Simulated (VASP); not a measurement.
Here is a VASP 6.6.1 calculation.

The input INCAR:

```
ALGO = Normal ; DIPOL = 0.5 0.5 0.374
EDIFF = 1E-6 ; ENCUT = 520
GGA = PE ; GGA_COMPAT = False
IDIPOL = 3 ; ISIF = 2
ISMEAR = 0 ; IVDW = 12
LASPH = True ; LCHARG = False
LDIPOL = True ; LREAL = False
LWAVE = False ; NBANDS = 16
NELM = 120 ; NELMDL = -8
PREC = Accurate ; SIGMA = 0.05
```

File KPOINTS:

```
k-points
0
Gamma
  9 9 1
```

The input POSCAR:

```
MgO
1.0
    3.2945171183      0.0000000000      0.0000000000
   -1.6472585592      2.8531355176      0.0000000000
    0.0000000000      0.0000000000     17.5000000000
Mg O
2 2
Direct
    0.3333333333      0.6666666667      0.2571428571
    0.3333333333      0.8333333333      0.4914285714
    0.6666666667      0.3333333333      0.2571428571
    0.0000000000      1.1666666667      0.4914285714
```

Potentials or basis: VASP PAW PBE potentials, release 64 (Mg, O).

The run is started by

```sh
$ cat potpaw_PBE.64/Mg/POTCAR potpaw_PBE.64/O/POTCAR > POTCAR
$ mpirun -np 1 vasp_std > vasp.out
```

Predict the band gap on the k mesh.

2.97 eV (least direct gap 3.32 eV).

Estimate the largest force.

0.069 eV/Å.

Estimate the dispersion energy per atom.

-0.106 eV.

Forces in eV/Å, atoms in the order of the input:
```
Mg   0.006 -0.016  0.067
Mg  -0.006  0.016 -0.067
O   -0.005 -0.004  0.000
O    0.005  0.004  0.000
```

Caveat: the cell differs from its parent crystal (layers slid over each other).

Run time: the PBE+D3(BJ) single point behind this (4 atoms in its input) needed 2.4 min of wall time on one MPI rank of Intel Xeon (Emerald Rapids). The host was shared, so the time is rough.
